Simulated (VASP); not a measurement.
Set up this calculation in VASP 6.6.1, as the native input.

* Task: G0W0 quasiparticle levels
* Functional: PBE
* Potentials or basis: VASP PAW PBE potentials, release 64 (Ga_d_GW, N_GW)
* Cutoff: 500 eV
* k mesh: 8 × 8 × 8
* Occupations: gaussian, width 0.01 eV
* Spin: no spin polarisation
* Dipole correction: no
* GW scheme: G0W0
* GW iterations: 1
* Cutoff of the response function: 150
* Frequency points: 96
* Empty bands: 30
* Further INCAR settings: ALGO = EVGW0; EDIFF = 1e-08; NBANDS = 39

The system is GaN.

```
CELL_PARAMETERS angstrom
0.00000 2.10852 2.10852
2.10852 0.00000 2.10852
2.10852 2.10852 0.00000
ATOMIC_POSITIONS crystal
Ga 0.50000 0.50000 0.50000
N 0.00000 0.00000 0.00000
```

The input as run:

POSCAR

```
GaN
1.0
    0.0000000000      2.1085153689      2.1085153689
    2.1085153689      0.0000000000      2.1085153689
    2.1085153689      2.1085153689      0.0000000000
Ga N
1 1
Direct
    0.5000000000      0.5000000000      0.5000000000
    0.0000000000      0.0000000000      0.0000000000
```

INCAR.step1

```
PREC = Accurate
ENCUT = 500
EDIFF = 1E-8
ISMEAR = 0
SIGMA = 0.01
LREAL = False
LASPH = True
NELM = 100
ALGO = Normal
LWAVE = True
LCHARG = False
GGA = PE
```

INCAR.step2

```
PREC = Accurate
ENCUT = 500
EDIFF = 1E-8
ISMEAR = 0
SIGMA = 0.01
LREAL = False
LASPH = True
NELM = 1
ALGO = Exact
LWAVE = True
LCHARG = False
GGA = PE
NBANDS = 39
LOPTICS = True
ISTART = 1
```

INCAR.step3

```
PREC = Accurate
ENCUT = 500
EDIFF = 1E-8
ISMEAR = 0
SIGMA = 0.01
LREAL = False
LASPH = True
ALGO = EVGW0
LWAVE = False
LCHARG = False
GGA = PE
NELMGW = 1
NBANDS = 39
ENCUTGW = 150.0
NOMEGA = 96
PRECFOCK = Fast
ISTART = 1
NBANDSGW = 17
OMEGAMAX = 20
```

KPOINTS

```
regular mesh
0
Gamma
  8 8 8
```

Potentials or basis: VASP PAW PBE potentials, release 64 (Ga_d_GW, N_GW).

Command:

```console
$ cat potpaw_PBE.64/Ga_d_GW/POTCAR potpaw_PBE.64/N_GW/POTCAR > POTCAR
$ cp INCAR.step1 INCAR
$ mpirun -np 1 vasp_std > vasp.out
$ cp INCAR.step2 INCAR
$ mpirun -np 1 vasp_std > vasp.out
$ cp INCAR.step3 INCAR
$ mpirun -np 1 vasp_std > vasp.out
```

Results of the run:

```yaml
Quasiparticle_gap: 1.61 eV
Least_direct_quasiparticle_gap: 3.87 eV
Band_gap_of_the_starting_levels_on_the_mesh: 0.65 eV
Least_direct_gap_of_the_starting_levels_on_the_mesh: 2.84 eV
```

Caveat: bands, screening cutoff and mesh are small and nothing is extrapolated, so the quasiparticle values aren't converged.

Run time: 6.4 min on 1 thread of Intel(R) Xeon(R) 6975P-C (Granite Rapids) (shared host), peak memory 0.55 GiB.
